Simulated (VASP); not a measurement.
# Li (Im-3m) in VASP: a series of runs

Li is run at these levels: PBE, HSE06; tasks: single point.

All numbers are computed with VASP 6.6.1; they aren't measurements. Logs are shortened: lines on timing, memory, paths and dates and some standing lists are left out, and cuts for length are marked.

### 1 The cell of the first run

The structure is cubic, space group Im-3m (No. 229). Conventional cell: a = 3.434 Å, b = 3.434 Å, c = 3.434 Å, α = 90.00°, β = 90.00°, γ = 90.00°. Within 3.9 Å of Li (site symmetry m-3m) lie 14 Li at 2.97 to 3.43 Å.

### 2 Single point, PBE

INCAR reads:

```
SYSTEM = Li
  ALGO = Normal
  EDIFF = 1E-6
  ENCUT = 750
  GGA = PE
  GGA_COMPAT = .FALSE.
  ISIF = 2
  ISMEAR = 0
  LASPH = .TRUE.
  LCHARG = .FALSE.
  LREAL = .FALSE.
  LWAVE = .FALSE.
  NBANDS = 10
  NELM = 120
  PREC = Accurate
  SIGMA = 0.1
```

KPOINTS reads:

```
k-points
0
G
  6 6 6
  0 0 0
```

POSCAR reads:

```
Li
1.0
    3.4341500000      0.0000000000      0.0000000000
    0.0000000000      3.4341500000      0.0000000000
    0.0000000000      0.0000000000      3.4341500000
Li
2
Direct
    0.0000000000      0.0000000000      0.0000000000
    0.5000000000      0.5000000000      0.5000000000
```

Potentials or basis: VASP PAW PBE potentials, release 64 (Li_sv).

Run with:

```
cat potpaw_PBE.64/Li_sv/POTCAR > POTCAR
mpirun -np 1 vasp_std > vasp.out
```

OUTCAR:

```text
SYSTEM = Li
   EDIFF = 1E-6
   ENCUT = 750
   GGA = PE
   ISIF = 2
   ISMEAR = 0
   LASPH = .TRUE.
   LREAL = .FALSE.
   NELM = 120
   PREC = Accurate

 ion  position               nearest neighbor table
   1  0.000  0.000  0.000-
   2  0.500  0.500  0.500-

  LATTYP: Found a simple cubic cell.
 ALAT       =     3.4341500000

  Lattice vectors:

 A1 = (   3.4341500000,   0.0000000000,   0.0000000000)
 A2 = (   0.0000000000,   3.4341500000,   0.0000000000)
 A3 = (   0.0000000000,   0.0000000000,   3.4341500000)

Analysis of symmetry for initial positions (statically):
=====================================================================
 Subroutine PRICEL returns following result:

  LATTYP: Found a body centered cubic cell.
 ALAT       =     3.4341500000

  Lattice vectors:

 A1 = (   1.7170750000,   1.7170750000,  -1.7170750000)
 A2 = (  -1.7170750000,   1.7170750000,   1.7170750000)
 A3 = (   1.7170750000,  -1.7170750000,   1.7170750000)

   2 primitive cells build up your supercell.

 Routine SETGRP: Setting up the symmetry group for a
 simple cubic supercell.

 Subroutine GETGRP returns: Found 48 space group operations
 (whereof 48 operations were pure point group operations)
 out of a pool of 48 trial point group operations.

The static configuration has the point symmetry O_h .

Analysis of symmetry for dynamics (positions and initial velocities):
=====================================================================
 Subroutine PRICEL returns following result:

  LATTYP: Found a body centered cubic cell.
 ALAT       =     3.4341500000

  Lattice vectors:

 A1 = (   1.7170750000,   1.7170750000,  -1.7170750000)
 A2 = (  -1.7170750000,   1.7170750000,   1.7170750000)
 A3 = (   1.7170750000,  -1.7170750000,   1.7170750000)

   2 primitive cells build up your supercell.

 Routine SETGRP: Setting up the symmetry group for a
 simple cubic supercell.

 Subroutine GETGRP returns: Found 48 space group operations
 (whereof 48 operations were pure point group operations)
 out of a pool of 48 trial point group operations.

The dynamic configuration has the point symmetry O_h .

 Subroutine INISYM returns: Found 48 space group operations
 (whereof 48 operations are pure point group operations),
 and found     2 'primitive' translations

----------------------------------------------------------------------------------------

                                     Primitive cell

  volume of cell :      20.2501

  direct lattice vectors                    reciprocal lattice vectors
     1.717075000  1.717075000 -1.717075000     0.291192872  0.291192872  0.000000000
    -1.717075000  1.717075000  1.717075000    -0.000000000  0.291192872  0.291192872
     1.717075000 -1.717075000  1.717075000     0.291192872  0.000000000  0.291192872

  length of vectors
     2.974061140  2.974061140  2.974061140     0.411808908  0.411808908  0.411808908

  position of ions in fractional coordinates (direct lattice)
     0.000000000  0.000000000  0.000000000

  ion indices of the primitive-cell ions
   primitive index   ion index
                 1           1

----------------------------------------------------------------------------------------

 KPOINTS: k-points

Automatic generation of k-mesh.
 Grid dimensions read from file:
 generate k-points for:    6    6    6

 Generating k-lattice:

  Cartesian coordinates                     Fractional coordinates (reciprocal lattice)
     0.048532145  0.000000000  0.000000000     0.166666667  0.000000000  0.000000000
     0.000000000  0.048532145  0.000000000     0.000000000  0.166666667  0.000000000
     0.000000000  0.000000000  0.048532145     0.000000000  0.000000000  0.166666667

  Length of vectors
     0.048532145  0.048532145  0.048532145

  Shift w.r.t. Gamma in fractional coordinates (k-lattice)
     0.000000000  0.000000000  0.000000000

 Subroutine IBZKPT returns following result:
 ===========================================

 Found     20 irreducible k-points:

 Following reciprocal coordinates:
            Coordinates               Weight
  0.000000  0.000000  0.000000      1.000000
  0.166667  0.000000  0.000000      6.000000
  0.333333  0.000000  0.000000      6.000000
  0.500000  0.000000  0.000000      3.000000
  0.166667  0.166667  0.000000     12.000000
  0.333333  0.166667  0.000000     24.000000
[... 12 lines left out ...]
  0.500000  0.500000  0.333333      6.000000
  0.500000  0.500000  0.500000      1.000000
   k-points           NKPTS =     20   k-points in BZ     NKDIM =     20   number of bands    NBANDS=     10
   number of dos      NEDOS =    301   number of ions     NIONS =      2
   total plane-waves  NPLWV =  32768
   dimension x,y,z NGX =    32 NGY =   32 NGZ =   32
   dimension x,y,z NGXF=    64 NGYF=   64 NGZF=   64
   ions per type =               2
   NGX,Y,Z   is equivalent  to a cutoff of  15.49, 15.49, 15.49 a.u.
   NGXF,Y,Z  is equivalent  to a cutoff of  30.98, 30.98, 30.98 a.u.
 SYSTEM =  Li
   PREC   = accura    normal or accurate (medium, high low for compatibility)
   ISTART =      0    job   : 0-new  1-cont  2-samecut
   ICHARG =      2    charge: 1-file 2-atom 10-const
   ISPIN  =      1    spin polarized calculation?
   LNONCOLLINEAR =      F non collinear calculations
   LSORBIT =      F    spin-orbit coupling
   LASPH  =      T    aspherical Exc in radial PAW
   ENCUT  =  750.0 eV  55.12 Ry    7.42 a.u.   7.67  7.67  7.67*2*pi/ulx,y,z
   NELM   =    120;   NELMIN=  2; NELMDL= -5     # of ELM steps
   EDIFF  = 0.1E-05   stopping-criterion for ELM
   LREAL  =      F    real-space projection
[... 7 lines left out ...]
   TEBEG  =    0.0;   TEEND  =   0.0 temperature during run
   PSTRESS=    0.0 pullay stress
   NELECT =       6.0000    total number of electrons
   NUPDOWN=      -1.0000    fix difference up-down
   EMIN   =  10.00;   EMAX   =-10.00  energy-range for DOS
   EFERMI =   0.00;   METHOD = LEGACY
   ISMEAR =     0;   SIGMA  =   0.10  broadening in eV -4-tet -1-fermi 0-gaus
   EFERMI_NEDOS =   21; number of points for ismear=-14 and -15
   IALGO  =     38    algorithm
   IMIX   =      4    mixing-type and parameters
     AMIX     =   0.40;   BMIX     =  1.00
     AMIX_MAG =   1.60;   BMIX_MAG =  1.00
  volume/ion in A,a.u.               =      20.25       136.65
  Fermi-wavevector in a.u.,A,eV,Ry     =   0.866242  1.636960 10.209478  0.750375
  Thomas-Fermi vector in A             =   1.984603
   LORBIT       =      0    0 simple, 1 ext, 2 COOP (PROOUT), +10 PAW based schemes
   GGA     = PE    functional components
   LHFCALC =     F    Hartree Fock is set to
   AEXX    =    0.0000 exact exchange contribution
   IVDW    =     0    specifies the selected vdW correction
   LEPSILON=     F    determine dielectric tensor
   LRPA    =     F    only Hartree local field effects (RPA)
 non-spin polarized calculation
 Gauss-broadening in eV      SIGMA  =   0.10
  energy-cutoff  :      750.00
  volume of cell :       40.50
 maximum number of plane-waves:      1924
 NGX is ok and might be reduce to    32

 number of electron       6.0000007 magnetization

 Free energy of the ion-electron system (eV)
  ---------------------------------------------------
  ext. energy  EPLUGINS =         0.00000000
  ---------------------------------------------------
  free energy    TOTEN  =        -3.81534005 eV

  energy without entropy =       -3.80491852  energy(sigma->0) =       -3.81012929

 E-fermi :   0.6123     XC(G=0):  -7.0467

 val. band max:        0.3604889989   @ k =   0.5000   0.3333   0.0000
 cond. band min:       0.6554595757   @ k =   0.5000   0.3333   0.1667
 fundamental gap:      0.2949705768
 Fermi energy:         0.6123217904

 k-point     1 :       0.0000    0.0000    0.0000
  band No.  band energies     occupation
      1     -45.8934      2.00000
      2     -45.8606      2.00000
      3      -2.9458      2.00000
      4       6.1523      0.00000
      5       6.1523      0.00000
      6       6.1523      0.00000
      7       8.4057      0.00000
      8       8.4057      0.00000
      9      14.5515      0.00000
     10      15.2435      0.00000

 k-point     2 :       0.1667    0.0000    0.0000
  band No.  band energies     occupation
      1     -45.8908      2.00000
      2     -45.8624      2.00000
      3      -2.6814      2.00000
      4       3.9030      0.00000
      5       6.4922      0.00000
      6       6.4922      0.00000
      7       8.7597      0.00000
      8      11.0584      0.00000
      9      13.9133      0.00000
     10      13.9134      0.00000

 k-point     3 :       0.3333    0.0000    0.0000
  band No.  band energies     occupation
      1     -45.8840      2.00000
      2     -45.8677      2.00000
      3      -1.8818      2.00000
      4       1.4072      0.00000
      5       7.5067      0.00000
      6       7.5067      0.00000
      7       9.8217      0.00000
      8      11.4163      0.00000
      9      11.4163      0.00000
     10      13.0074      0.00000

 k-point     4 :       0.5000    0.0000    0.0000
  band No.  band energies     occupation
      1     -45.8754      2.00000
      2     -45.8754      2.00000
      3      -0.5259      2.00000
      4      -0.5259      2.00000
      5       9.1729      0.00000
      6       9.1729      0.00000
      7       9.1729      0.00000
      8       9.1729      0.00000
      9      11.5916      0.00000
     10      11.5916      0.00000
[... 170 lines left out ...]
 k-point    18 :       0.5000    0.3333    0.3333
  band No.  band energies     occupation
      1     -45.8732      2.00000
      2     -45.8732      2.00000
      3       1.4831      0.00000
      4       1.4831      0.00000
      5       4.6984      0.00000
      6       4.6984      0.00000
      7       6.9081      0.00000
      8       6.9081      0.00000
      9      10.0359      0.00000
     10      10.0359      0.00000

 k-point    19 :       0.5000    0.5000    0.3333
  band No.  band energies     occupation
      1     -45.8728      2.00000
      2     -45.8728      2.00000
      3       2.2699      0.00000
      4       2.2699      0.00000
      5       3.9759      0.00000
      6       3.9759      0.00000
      7       6.4378      0.00000
      8       6.4378      0.00000
      9       9.4286      0.00000
     10       9.4286      0.00000

 k-point    20 :       0.5000    0.5000    0.5000
  band No.  band energies     occupation
      1     -45.8724      2.00000
      2     -45.8724      2.00000
      3       4.0120      0.00000
      4       4.0120      0.00000
      5       4.0120      0.00000
      6       4.0120      0.00000
      7       4.0120      0.00000
      8       4.0120      0.00000
      9       9.0495      0.00000
     10       9.0495      0.00000

------------------------ aborting loop because EDIFF is reached ----------------------------------------

  FORCE on cell =-STRESS in cart. coord.  units (eV):
  Direction    XX          YY          ZZ          XY          YZ          ZX
  --------------------------------------------------------------------------------------
  -------------------------------------------------------------------------------------
  Total       -0.0355058     -0.0355058     -0.0355058     -0.0000000      0.0000000      0.0000000
  in kB       -1.4045983     -1.4045983     -1.4045983     -0.0000000      0.0000000      0.0000000
  external PRESSURE =      -1.4045983 kB  Pullay stress =       0.0000000 kB

 VOLUME and BASIS-vectors are now :
 -----------------------------------------------------------------------------
  energy-cutoff  :      750.00
  volume of cell :       40.50
      direct lattice vectors                 reciprocal lattice vectors
     3.434150000  0.000000000  0.000000000     0.291192872  0.000000000  0.000000000
     0.000000000  3.434150000  0.000000000     0.000000000  0.291192872  0.000000000
     0.000000000  0.000000000  3.434150000     0.000000000  0.000000000  0.291192872

 POSITION                                       TOTAL-FORCE (eV/Angst)
 -----------------------------------------------------------------------------------
      0.00000      0.00000      0.00000         0.000000      0.000000      0.000000
      1.71707      1.71707      1.71707        -0.000000     -0.000000     -0.000000
 -----------------------------------------------------------------------------------
    total drift:                                0.000000      0.000000     -0.000000

  FREE ENERGIE OF THE ION-ELECTRON SYSTEM (eV)
  ---------------------------------------------------
  free  energy   TOTEN  =        -3.8153400514 eV

  energy  without entropy=       -3.8049185191  energy(sigma->0) =       -3.81012929
```

It took 7.3 s on 1 thread of Intel Xeon 8481C, shared host; peak memory 0.16 GiB.

Results:

- Free energy: -3.8153 eV
- Pressure: -0.1 GPa
- Band gap on the k mesh: zero (bands 3 and 4 overlap by 4.54 eV)

### 3 Single point, PBE

INCAR is that of step 2.

KPOINTS reads:

```
k-points
0
G
  8 8 8
  0 0 0
```

POSCAR is that of step 2.

Potentials or basis: VASP PAW PBE potentials, release 64 (Li_sv).

Run with:

```
cat potpaw_PBE.64/Li_sv/POTCAR > POTCAR
mpirun -np 1 vasp_std > vasp.out
```

OUTCAR:

```text
SYSTEM = Li
   EDIFF = 1E-6
   ENCUT = 750
   GGA = PE
   ISIF = 2
   ISMEAR = 0
   LASPH = .TRUE.
   LREAL = .FALSE.
   NELM = 120
   PREC = Accurate

 ion  position               nearest neighbor table
   1  0.000  0.000  0.000-
   2  0.500  0.500  0.500-

  LATTYP: Found a simple cubic cell.
 ALAT       =     3.4341500000

  Lattice vectors:

 A1 = (   3.4341500000,   0.0000000000,   0.0000000000)
 A2 = (   0.0000000000,   3.4341500000,   0.0000000000)
 A3 = (   0.0000000000,   0.0000000000,   3.4341500000)

Analysis of symmetry for initial positions (statically):
=====================================================================
 Subroutine PRICEL returns following result:

  LATTYP: Found a body centered cubic cell.
 ALAT       =     3.4341500000

  Lattice vectors:

 A1 = (   1.7170750000,   1.7170750000,  -1.7170750000)
 A2 = (  -1.7170750000,   1.7170750000,   1.7170750000)
 A3 = (   1.7170750000,  -1.7170750000,   1.7170750000)

   2 primitive cells build up your supercell.

 Routine SETGRP: Setting up the symmetry group for a
 simple cubic supercell.

 Subroutine GETGRP returns: Found 48 space group operations
 (whereof 48 operations were pure point group operations)
 out of a pool of 48 trial point group operations.

The static configuration has the point symmetry O_h .

Analysis of symmetry for dynamics (positions and initial velocities):
=====================================================================
 Subroutine PRICEL returns following result:

  LATTYP: Found a body centered cubic cell.
 ALAT       =     3.4341500000

  Lattice vectors:

 A1 = (   1.7170750000,   1.7170750000,  -1.7170750000)
 A2 = (  -1.7170750000,   1.7170750000,   1.7170750000)
 A3 = (   1.7170750000,  -1.7170750000,   1.7170750000)

   2 primitive cells build up your supercell.

[... 122 lines left out ...]
   IALGO  =     38    algorithm
   IMIX   =      4    mixing-type and parameters
     AMIX     =   0.40;   BMIX     =  1.00
     AMIX_MAG =   1.60;   BMIX_MAG =  1.00
  volume/ion in A,a.u.               =      20.25       136.65
  Fermi-wavevector in a.u.,A,eV,Ry     =   0.866242  1.636960 10.209478  0.750375
  Thomas-Fermi vector in A             =   1.984603
   LORBIT       =      0    0 simple, 1 ext, 2 COOP (PROOUT), +10 PAW based schemes
   GGA     = PE    functional components
   LHFCALC =     F    Hartree Fock is set to
   AEXX    =    0.0000 exact exchange contribution
   IVDW    =     0    specifies the selected vdW correction
   LEPSILON=     F    determine dielectric tensor
   LRPA    =     F    only Hartree local field effects (RPA)
 non-spin polarized calculation
 Gauss-broadening in eV      SIGMA  =   0.10
  energy-cutoff  :      750.00
  volume of cell :       40.50
 maximum number of plane-waves:      1924
 NGX is ok and might be reduce to    32

 number of electron       6.0000007 magnetization

 Free energy of the ion-electron system (eV)
  ---------------------------------------------------
  ext. energy  EPLUGINS =         0.00000000
  ---------------------------------------------------
  free energy    TOTEN  =        -3.81696901 eV

  energy without entropy =       -3.81087447  energy(sigma->0) =       -3.81392174

 E-fermi :   0.6575     XC(G=0):  -7.0467

 val. band max:        0.5951637056   @ k =   0.5000   0.2500   0.2500
 cond. band min:       0.7209325330   @ k =   0.5000   0.3750   0.1250
 fundamental gap:      0.1257688273
 Fermi energy:         0.6574923197

 k-point     1 :       0.0000    0.0000    0.0000
  band No.  band energies     occupation
      1     -45.8938      2.00000
      2     -45.8611      2.00000
      3      -2.9458      2.00000
      4       6.1524      0.00000
      5       6.1524      0.00000
      6       6.1524      0.00000
      7       8.4056      0.00000
      8       8.4056      0.00000
      9      14.5516      0.00000
     10      15.2435      0.00000
[... 287 lines left out ...]
 k-point    24 :       0.5000    0.3750    0.1250
  band No.  band energies     occupation
      1     -45.8744      2.00000
      2     -45.8744      2.00000
      3       0.7209      0.36962
      4       0.7209      0.36962
      5       4.5365      0.00000
      6       4.5365      0.00000
      7       9.5593      0.00000
      8       9.5593      0.00000
      9      11.5678      0.00000
     10      11.5678      0.00000

 [... further k-points ...]
[... 5 lines left out ...]
  --------------------------------------------------------------------------------------
  -------------------------------------------------------------------------------------
  Total       -0.0402846     -0.0402846     -0.0402846      0.0000000     -0.0000000     -0.0000000
  in kB       -1.5936468     -1.5936468     -1.5936468      0.0000000     -0.0000000     -0.0000000
  external PRESSURE =      -1.5936468 kB  Pullay stress =       0.0000000 kB

 VOLUME and BASIS-vectors are now :
 -----------------------------------------------------------------------------
  energy-cutoff  :      750.00
  volume of cell :       40.50
      direct lattice vectors                 reciprocal lattice vectors
     3.434150000  0.000000000  0.000000000     0.291192872  0.000000000  0.000000000
     0.000000000  3.434150000  0.000000000     0.000000000  0.291192872  0.000000000
     0.000000000  0.000000000  3.434150000     0.000000000  0.000000000  0.291192872

 POSITION                                       TOTAL-FORCE (eV/Angst)
 -----------------------------------------------------------------------------------
      0.00000      0.00000      0.00000        -0.000000     -0.000000     -0.000000
      1.71707      1.71707      1.71707         0.000000      0.000000      0.000000
 -----------------------------------------------------------------------------------
    total drift:                                0.000000      0.000000     -0.000000

  FREE ENERGIE OF THE ION-ELECTRON SYSTEM (eV)
  ---------------------------------------------------
  free  energy   TOTEN  =        -3.8169690104 eV

  energy  without entropy=       -3.8108744678  energy(sigma->0) =       -3.81392174
```

It took 10 s on 1 thread of Intel Xeon 8481C, shared host; peak memory 0.17 GiB.

What came out:

```yaml
Free_energy: -3.8170 eV
Pressure: -0.2 GPa
Band_gap_on_the_k_mesh: zero (bands 3 and 4 overlap by 4.54 eV)
```

(Part 1 of 2 ends here.)

The gap in the log of VASP goes by the Fermi energy; the results here count the filled bands.